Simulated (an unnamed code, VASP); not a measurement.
## One calculation of MgF2, two programs

The input INCAR:

```
SYSTEM = MgF2
PREC = Accurate
ENCUT = 600
EDIFF = 1E-6
ISMEAR = 0
SIGMA = 0.1
LREAL = .FALSE.
LASPH = .TRUE.
NELM = 120
ALGO = Normal
ISIF = 2
LWAVE = .FALSE.
LCHARG = .TRUE.
GGA = PE
LELF = .TRUE.
LVHAR = .TRUE.
NBANDS = 15
GGA_COMPAT = .FALSE.
```

KPOINTS

```
regular mesh
0
G
  9 9 2
  0 0 0
```

Contents of POSCAR:

```
MgF2
1.0
    2.2683471800      0.0000000000      0.0000000000
   -1.1341735900      1.9644462800      0.0000000000
    0.0000000000      0.0000000000     12.0176757700
Mg F
1 2
Direct
    0.0000000000      0.0000000000      0.0000000000
    0.3333333300      0.6666666700      0.0940123100
    0.3333333300      0.6666666700      0.9059876900
```

Input for the unnamed code:

```yaml
crystal:
  lattice:
    - [2.26834718, 0.0, 0.0]
    - [-1.13417359, 1.96444628, 0.0]
    - [0.0, 0.0, 12.01767577]
  atoms:
    - { symbol: Mg, position: [0.0, 0.0, 0.0] }
    - { symbol: F, position: [0.33333333, 0.66666667, 0.09401231] }
    - { symbol: F, position: [0.33333333, 0.66666667, 0.90598769] }
basis:
  ecutwfc: 420
kpoints:
  mp_grid: { grid: [9, 9, 2] }
hamiltonian:
  xc: pbe
scf:
  occupations: { method: gaussian, width: 0.1 }
  lower_state_search: "off"
output:
  forces: true
  stress: true
  eigenvalues: true
```

Change from the starting cell: species swapped into the MoSe2 type (P-6m2, No. 187).

Alike in both runs: task single point; functional PBE; k mesh 9 × 9 × 2; occupations gaussian, width 0.1 eV; no spin polarisation.

```csv
,VASP,unnamed code
version,VASP 6.6.1,unnamed code
potentials or method,"VASP PAW PBE potentials, release 64 (Mg, F), cutoff 600 eV","scalar-relativistic, plane waves, PAW"
valence electrons in the cell,16,24
```

|  | VASP | unnamed code | unnamed code less VASP |
| --- | --- | --- | --- |
| gap on the k mesh at the Fermi level (eV) | 8.95 | 8.92 | -0.033 |
| least direct gap on the mesh (eV) | 8.95 | 8.92 | -0.033 |
| rms of the force components (eV/Å) | 2.180 | 2.097 | -0.0828 |

Atom by atom the forces differ by 0.083 eV/Å (rms over components). With one functional, cell and mesh, what is left measures potentials, basis and numerics. VASP's potentials hold 16 valence electrons a cell and the unnamed code's 24, so a difference there can come from the potentials and not from the codes.

Noted on VASP's run: the cell as given lies far from equilibrium.

Run times:

- unnamed code: 1.4 s of wall time on 1 thread of an Intel Xeon 6975P-C (Granite Rapids), started by `dft run input.yaml --threads 1 --pin off --max-ram 2048MiB --backend cpu --events-out ev --progress --plain --runs-dir out`.

Each time is that of a single run on a shared host, so it is rough. A time includes anything else that the run computed. The unnamed code was a development build. These times show the scale of the cost.
